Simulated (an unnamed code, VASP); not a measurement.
# SiC: VASP beside the unnamed code

The input INCAR:

```
ALGO = Normal ; EDIFF = 1E-6
ENCUT = 600 ; GGA_COMPAT = F
ISIF = 2 ; ISMEAR = 0
LASPH = T ; LCHARG = F
LREAL = F ; LWAVE = F
NBANDS = 16 ; NELM = 120
PREC = Accurate ; SIGMA = 0.05
```

KPOINTS

```
k-points
0
Gamma
  12 12 6
```

Contents of POSCAR:

```
SiC
1.0
    3.0759982064      0.0000000000      0.0000000000
   -1.5379991032      2.6638925888      0.0000000000
    0.0000000000      0.0000000000      5.0480000000
Si C
2 2
Direct
    0.3333333333      0.6666666667      0.0148573693
    0.6666666667      0.3333333333      0.4851426307
    0.3333333333      0.6666666667      0.3816101781
    0.6666666667      0.3333333333      0.8883898219
```

Input for the unnamed code:

```yaml
crystal:
  lattice:
    - [3.0759982064, 0.0, 0.0]
    - [-1.5379991032, 2.6638925888, 0.0]
    - [0.0, 0.0, 5.048]
  atoms:
    - { symbol: Si, position: [0.3333333333, 0.6666666667, 0.0148573693] }
    - { symbol: Si, position: [0.6666666667, 0.3333333333, 0.4851426307] }
    - { symbol: C, position: [0.3333333333, 0.6666666667, 0.3816101781] }
    - { symbol: C, position: [0.6666666667, 0.3333333333, 0.8883898219] }
basis:
  ecutwfc: 420
  ecutrho_ratio: 4
kpoints:
  mp_grid: { grid: [12, 12, 6] }
hamiltonian:
  xc: lda
scf:
  occupations: { method: gaussian, width: 0.05 }
output:
  forces: true
  eigenvalues: true
  stress: true
```

Alike in both runs: task single point; functional LDA; k mesh 12 × 12 × 6; occupations gaussian, width 0.05 eV; no spin polarisation.

```csv
,VASP,unnamed code
version,VASP 6.6.1,unnamed code
potentials or method,"VASP PAW LDA potentials, release 64 (Si, C)","scalar-relativistic, plane waves, PAW"
plane-wave cutoff (eV),600,420
valence electrons in the cell,16,16
```

```tsv
	VASP	unnamed code	unnamed code less VASP
gap on the k mesh at the Fermi level (eV)	2.22	2.23	+0.013
pressure (GPa)	-2.7	-2.9	-0.23
traceless stress, the component that is largest in VASP (GPa)	-1.51	-1.49	+0.025
rms of the force components (eV/Å)	1.005	1.005	+0.0003
```

LDA's correlation is that of Perdew and Zunger in VASP and of Perdew and Wang (1992) in the unnamed code. Atom by atom the forces differ by 0.003 eV/Å (rms over components).

Cost of the runs:

- unnamed code: 3.6 s of wall time on 2 threads of an Intel Xeon Platinum 8259CL (Skylake/Cascade Lake), started by `dft run input.yaml --threads 2 --pin off --max-ram 5120MiB --backend cpu --events-out ev --progress --plain --runs-dir out`.

Each run was timed once on a host shared with other jobs, which can slow it. A run may also have computed things that aren't shown. The unnamed code was a development build.
